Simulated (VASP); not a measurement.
Wanted: the native input for a VASP 6.6.1 run.

```
Task                   : single point
Functional             : PBE
Potentials or basis    : VASP PAW PBE potentials, release 64 (Hf_pv, Br, F)
Cutoff                 : 600 eV
k mesh                 : 4 × 4 × 2
Occupations            : gaussian, width 0.2 eV
Spin                   : no spin polarisation
Dipole correction      : no
Further INCAR settings : ALGO = Normal; EDIFF = 1e-06; NBANDS = 32
```

The structure of HfBr3F2 lies in POSCAR:

```
HfBr3F2
1.0
    4.2508073090      0.0000000000      0.0000000000
    0.0000000000      4.2508073090      0.0000000000
    0.0000000000      0.0000000000      7.2240432473
Hf Br F
1 3 2
Direct
    0.0000000000      0.0000000000      0.0000000000
    0.0000000000      0.5000000000      0.2900439653
    0.5000000000      0.0000000000      0.7099560347
    0.5000000000      0.5000000000      0.0000000000
    0.0000000000      0.5000000000      0.8278101889
    0.5000000000      0.0000000000      0.1721898111
```

The cell was generated, and may not be a known phase.

One way to write it, as run:

INCAR

```
PREC = Accurate
ENCUT = 600
EDIFF = 1E-6
ISMEAR = 0
SIGMA = 0.2
LREAL = F
LASPH = T
NELM = 120
ALGO = Normal
ISIF = 2
LWAVE = F
LCHARG = F
GGA = PE
NBANDS = 32
GGA_COMPAT = F
```

KPOINTS

```
regular mesh
0
Gamma
  4 4 2
```

Potentials or basis: VASP PAW PBE potentials, release 64 (Hf_pv, Br, F).

Launch:

```bash
$ cat potpaw_PBE.64/Hf_pv/POTCAR potpaw_PBE.64/Br/POTCAR potpaw_PBE.64/F/POTCAR > POTCAR
$ mpirun -np 1 vasp_std > vasp.out
```

Results of the run:

- Pressure: -0.1 GPa
- Largest force: 0.085 eV/Å
- Band gap on the k mesh: zero (an odd number of electrons rules out a gap without spin polarisation)

Caveat: the k points lie up to 0.43 Å⁻¹ apart, too coarse for converged energies and pressures of a metal; spin-orbit coupling is left out, which moves the levels of the heavy elements; this functional lacks dispersion, which binds layers or chains, so the pressure and a relaxed spacing across them are unreliable; an odd number of electrons without spin polarisation forces a metal; a magnetic or distorted state may lie lower.

It took 64 s on 1 thread of Intel Xeon 8481C (shared host), peak memory 0.29 GiB.
